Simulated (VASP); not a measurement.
# C (Fd-3m) in VASP: notebook

C is run at these levels: PBE; tasks: vibrations by perturbation theory, elastic constants.

All numbers are computed with VASP 6.6.1; they aren't measurements. Logs are shortened: lines on timing, memory, paths and dates and some standing lists are left out, and cuts for length are marked.

**1. The cell of the first run**

Symmetry: Fd-3m, No. 227, cubic system. Conventional cell: a = 3.572 Å, b = 3.572 Å, c = 3.572 Å, α = 90.00°, β = 90.00°, γ = 90.00°. Within 2.1 Å of C (site symmetry -43m) lie 4 C at 1.55 Å.

**2. Vibrations by perturbation theory, PBE**

INCAR reads:

```
PREC     = Accurate       # precision mode
ENCUT    = 600            # plane-wave cutoff, eV
EDIFF    = 1E-8           # SCF threshold, eV
ISMEAR   = 0              # smearing method
SIGMA    = 0.01           # smearing width, eV
LREAL    = False          # projectors in reciprocal space
LASPH    = True           # aspherical terms in the spheres
NELM     = 120            # most SCF steps
ALGO     = Normal         # electronic algorithm
ISIF     = 2              # what is computed and relaxed
LWAVE    = False          # write WAVECAR
LCHARG   = False          # write CHGCAR
GGA      = PE             # functional
IBRION   = 8              # ionic algorithm
NSW      = 1              # ionic steps
LEPSILON = True           # dielectric tensor by DFPT
GGA_COMPAT= False
```

KPOINTS reads:

```
Automatic mesh
0
Gamma
  16 16 16
```

POSCAR reads:

```
C
1.0
    0.0000000000      1.7857918744      1.7857918744
    1.7857918744      0.0000000000      1.7857918744
    1.7857918744      1.7857918744      0.0000000000
C
2
Direct
    0.0000000000      0.0000000000      0.0000000000
    0.2500000000      0.2500000000      0.2500000000
```

Potentials or basis: VASP PAW PBE potentials, release 64 (C).

Launch:

```
> cat potpaw_PBE.64/C/POTCAR > POTCAR
> mpirun -np 1 vasp_std > vasp.out
```

OUTCAR:

```text
PREC = Accurate
   ENCUT = 600
   EDIFF = 1E-8
   ISMEAR = 0
   LREAL = False
   LASPH = True
   NELM = 120
   ISIF = 2
   GGA = PE
   IBRION = 8
   NSW = 1
   LEPSILON = True

 ion  position               nearest neighbor table
   1  0.000  0.000  0.000-   2 1.55   2 1.55   2 1.55   2 1.55
   2  0.250  0.250  0.250-   1 1.55   1 1.55   1 1.55   1 1.55

  LATTYP: Found a face centered cubic cell.
 ALAT       =     3.5715837488

  Lattice vectors:

 A1 = (   0.0000000000,   1.7857918744,   1.7857918744)
 A2 = (   1.7857918744,   0.0000000000,   1.7857918744)
 A3 = (   1.7857918744,   1.7857918744,   0.0000000000)

Analysis of symmetry for initial positions (statically):
=====================================================================
 Subroutine PRICEL returns:
 Original cell was already a primitive cell.

 Routine SETGRP: Setting up the symmetry group for a
 face centered cubic supercell.

 Subroutine GETGRP returns: Found 48 space group operations
 (whereof 24 operations were pure point group operations)
 out of a pool of 48 trial point group operations.

The static configuration has the point symmetry T_d .
 The point group associated with its full space group is O_h .

Analysis of symmetry for dynamics (positions and initial velocities):
=====================================================================
 Subroutine PRICEL returns:
 Original cell was already a primitive cell.

 Routine SETGRP: Setting up the symmetry group for a
 face centered cubic supercell.

 Subroutine GETGRP returns: Found 48 space group operations
 (whereof 24 operations were pure point group operations)
 out of a pool of 48 trial point group operations.

The dynamic configuration has the point symmetry T_d .
 The point group associated with its full space group is O_h .

 Subroutine INISYM returns: Found 48 space group operations
 (whereof 24 operations are pure point group operations),
 and found     1 'primitive' translations

----------------------------------------------------------------------------------------

                                     Primitive cell

  volume of cell :      11.3900

  direct lattice vectors                    reciprocal lattice vectors
     0.000000000  1.785791874  1.785791874    -0.279987835  0.279987835  0.279987835
     1.785791874  0.000000000  1.785791874     0.279987835 -0.279987835  0.279987835
     1.785791874  1.785791874  0.000000000     0.279987835  0.279987835 -0.279987835

  length of vectors
     2.525491088  2.525491088  2.525491088     0.484953155  0.484953155  0.484953155

  position of ions in fractional coordinates (direct lattice)
     0.000000000  0.000000000  0.000000000
     0.250000000  0.250000000  0.250000000

  ion indices of the primitive-cell ions
   primitive index   ion index
                 1           1
                 2           2

----------------------------------------------------------------------------------------

 KPOINTS: Automatic mesh

Automatic generation of k-mesh.
 Grid dimensions read from file:
 generate k-points for:   16   16   16

 Generating k-lattice:

  Cartesian coordinates                     Fractional coordinates (reciprocal lattice)
    -0.017499240  0.017499240  0.017499240     0.062500000  0.000000000  0.000000000
[... 406 lines left out ...]
           5.961341     0.000000     0.000000
           0.000000     5.961341     0.000000
           0.000000     0.000000     5.961341
 ------------------------------------------------------

 Free energy of the ion-electron system (eV)
  ---------------------------------------------------
  ---------------------------------------------------
  free energy    TOTEN  =        -0.16458136 eV

  energy without entropy =       -0.16458136

------------------------ aborting loop because EDIFF is reached ----------------------------------------

--------------------------------------- Ionic step        2  -------------------------------------------

------------------------ aborting loop because EDIFF is reached ----------------------------------------

--------------------------------------- Ionic step        3  -------------------------------------------

------------------------ aborting loop because EDIFF is reached ----------------------------------------

 PIEZOELECTRIC TENSOR FIELD DIRECTION 3  (e Angst)
 -----------------------------------------------------------------------------
    -0.00019  0.00000  0.00000           ( -0.00001  0.00000  0.00000)
     0.00000 -0.00019  0.00000           (  0.00000 -0.00001  0.00000)
     0.00000  0.00000 -0.00007           (  0.00000  0.00000 -0.00001)

 PIEZOELECTRIC TENSOR FIELD DIRECTION 3  (C/m^2)
 -----------------------------------------------------------------------------
    -0.00027  0.00000  0.00000
     0.00000 -0.00027  0.00000
     0.00000  0.00000 -0.00010

--------------------------------------- Ionic step        4  -------------------------------------------

 Free energy of the ion-electron system (eV)
  ---------------------------------------------------
  ---------------------------------------------------
  free energy    TOTEN  =        -0.11185399 eV

  energy without entropy =       -0.11185399

------------------------ aborting loop because EDIFF is reached ----------------------------------------

 INTERNAL STRAIN TENSOR  FOR ION    1  DIRECTION 1   (eV/Angst):
 -----------------------------------------------------------------------------
     0.00284 -0.00000  0.00000
    -0.00000 -0.00106  2.78357
     0.00000  2.78357 -0.00106

 MACROSCOPIC STATIC DIELECTRIC TENSOR (including local field effects in DFT)
 ------------------------------------------------------
           5.854071     0.000000     0.000000
          -0.000000     5.854071    -0.000000
          -0.000000    -0.000000     5.854071
 ------------------------------------------------------

 PIEZOELECTRIC TENSOR (including local field effects)  for field in x, y, z        (e  Angst)
          XX          YY          ZZ          XY          YZ          ZX
  --------------------------------------------------------------------------------
  x    -0.00000     0.00000    -0.00000     0.00000     0.00000     0.00000
  y     0.00000     0.00000     0.00000     0.00000     0.00000     0.00000
  z     0.00000     0.00000     0.00000     0.00000     0.00000     0.00000

 PIEZOELECTRIC TENSOR (including local field effects)  for field in x, y, z        (C/m^2)
          XX          YY          ZZ          XY          YZ          ZX
  --------------------------------------------------------------------------------
  x    -0.00000     0.00000    -0.00000     0.00000     0.00000     0.00000
  y     0.00000     0.00000     0.00000     0.00000     0.00000     0.00000
  z     0.00000     0.00000     0.00000     0.00000     0.00000     0.00000

 BORN EFFECTIVE CHARGES (including local field effects) (in |e|, cummulative output)
 ---------------------------------------------------------------------------------
 ion    1
    1     0.00000    -0.00000     0.00000
    2     0.00000     0.00000     0.00000
    3     0.00000     0.00000     0.00000
 ion    2
    1    -0.00000     0.00000     0.00000
    2     0.00000    -0.00000    -0.00000
    3    -0.00000    -0.00000    -0.00000

 INTERNAL STRAIN TENSOR FOR ION    2 for displacements in x,y,z  (eV/Angst):
          X           Y           Z          XY          YZ          ZX
  --------------------------------------------------------------------------------
  x    -0.00000     0.00000     0.00000     0.00000    -2.78357    -0.00000
  y     0.00000     0.00000     0.00000     0.00000     0.00000    -2.78357
  z     0.00000     0.00000    -0.00000    -2.78357     0.00000     0.00000

 SECOND DERIVATIVES (NOT SYMMETRIZED)
 ------------------------------------
               1X          1Y          1Z          2X          2Y          2Z
  1X   -36.955279    0.000000    0.000000   36.955279    0.000000    0.000000
  1Y     0.000000  -36.955279    0.000000    0.000000   36.955279    0.000000
  1Z     0.000000    0.000000  -36.955279    0.000000    0.000000   36.955279
  2X    36.955279    0.000000    0.000000  -36.955279    0.000000    0.000000
  2Y     0.000000   36.955279    0.000000    0.000000  -36.955279    0.000000
  2Z     0.000000    0.000000   36.955279    0.000000    0.000000  -36.955279

 Eigenvectors and eigenvalues of the dynamical matrix
 ----------------------------------------------------

   1 f  =   38.780588 THz   243.665618 2PiTHz 1293.581162 cm-1   160.383551 meV
             X         Y         Z           dx          dy          dz
      0.000000  0.000000  0.000000     0.000000   -0.707107    0.000000
      0.892896  0.892896  0.892896     0.000000    0.707107    0.000000
[... 21 lines left out ...]
   6 f  =    0.000000 THz     0.000000 2PiTHz    0.000000 cm-1     0.000000 meV
             X         Y         Z           dx          dy          dz
      0.000000  0.000000  0.000000     0.000000    0.000000    0.707107
      0.892896  0.892896  0.892896     0.000000    0.000000    0.707107

--------------------------------------------------------------------------------------------------------

 MACROSCOPIC STATIC DIELECTRIC TENSOR IONIC CONTRIBUTION
 ------------------------------------------------------
           0.000000    -0.000000     0.000000
          -0.000000     0.000000     0.000000
           0.000000     0.000000     0.000000
 ------------------------------------------------------

 ELASTIC MODULI CONTR FROM IONIC RELAXATION (kBar)
 Direction    XX          YY          ZZ          XY          YZ          ZX
 --------------------------------------------------------------------------------
 XX          -0.0000      0.0000      0.0000      0.0000     -0.0000     -0.0000
 YY           0.0000     -0.0000      0.0000      0.0000      0.0000      0.0000
 ZZ           0.0000      0.0000     -0.0000     -0.0000      0.0000      0.0000
 XY           0.0000      0.0000     -0.0000    -29.4927      0.0000      0.0000
 YZ          -0.0000      0.0000      0.0000      0.0000    -29.4927     -0.0000
 ZX          -0.0000      0.0000      0.0000      0.0000     -0.0000    -29.4927
 --------------------------------------------------------------------------------

 PIEZOELECTRIC TENSOR IONIC CONTR  for field in x, y, z        (C/m^2)
          XX          YY          ZZ          XY          YZ          ZX
  --------------------------------------------------------------------------------
  x     0.00000     0.00000     0.00000     0.00000     0.00000    -0.00000
  y     0.00000    -0.00000     0.00000     0.00000     0.00000     0.00000
  z     0.00000    -0.00000     0.00000     0.00000     0.00000     0.00000
```

Wall time 6.1 min (1 thread of Intel Xeon 8481C, shared host); peak memory 0.26 GiB.

Results:

```yaml
Electronic_dielectric_tensor_diagonal: 5.85
Born_charges_mean_of_the_diagonal: C +0.00 e
Highest_phonon_frequency_at_Γ: 1294 cm⁻¹
```

Phonon frequencies in cm⁻¹ (negative: imaginary):
| q point | frequencies |
| --- | --- |
| (0.000, 0.000, 0.000) | 0 0 0 1294 1294 1294 |

Electronic dielectric tensor:
```
5.85 0.00 0.00
0.00 5.85 0.00
0.00 0.00 5.85
```

Born effective charge tensors (e):
atom 1, C
```
0.00 0.00 0.00
0.00 0.00 0.00
0.00 0.00 0.00
```
atom 2, C
```
0.00 0.00 0.00
0.00 0.00 0.00
0.00 0.00 0.00
```

**3. Elastic constants, PBE**

INCAR reads:

```
PREC = Accurate
ENCUT = 600
EDIFF = 1E-8
ISMEAR = 0
SIGMA = 0.01
LREAL = F
LASPH = T
NELM = 120
ALGO = Normal
ISIF = 3
LWAVE = F
LCHARG = F
GGA = PE
NBANDS = 11
IBRION = 6
NFREE = 2
POTIM = 0.015
NSW = 1
GGA_COMPAT = F
```

KPOINTS is that of step 2.

POSCAR is that of step 2.

Potentials or basis: VASP PAW PBE potentials, release 64 (C).

Launch:

```
> cat potpaw_PBE.64/C/POTCAR > POTCAR
> mpirun -np 1 vasp_std > vasp.out
```

It took 12 min on 1 thread of Intel Xeon 8481C, shared host; peak memory 0.36 GiB.

The run converged. Its results:

- Elastic constants C11, C12, C44: 1049, 124, 559 GPa
- Voigt bulk modulus: 433 GPa
- Highest phonon frequency at Γ: 1293 cm⁻¹

Phonon frequencies in cm⁻¹ (negative: imaginary):
| q point | frequencies |
| --- | --- |
| (0.000, 0.000, 0.000) | 0 0 0 1293 1293 1293 |

Elastic tensor in Voigt notation (GPa, in the Cartesian axes of the cell as first typed):
```
1049  124  124    0    0    0
 124 1049  124    0    0    0
 124  124 1049    0    0    0
   0    0    0  559    0    0
   0    0    0    0  559    0
   0    0    0    0    0  559
```

Clamped-ion elastic tensor (GPa):
```
1049  124  124    0    0    0
 124 1049  124    0    0    0
 124  124 1049    0    0    0
   0    0    0  563    0    0
   0    0    0    0  563    0
   0    0    0    0    0  563
```
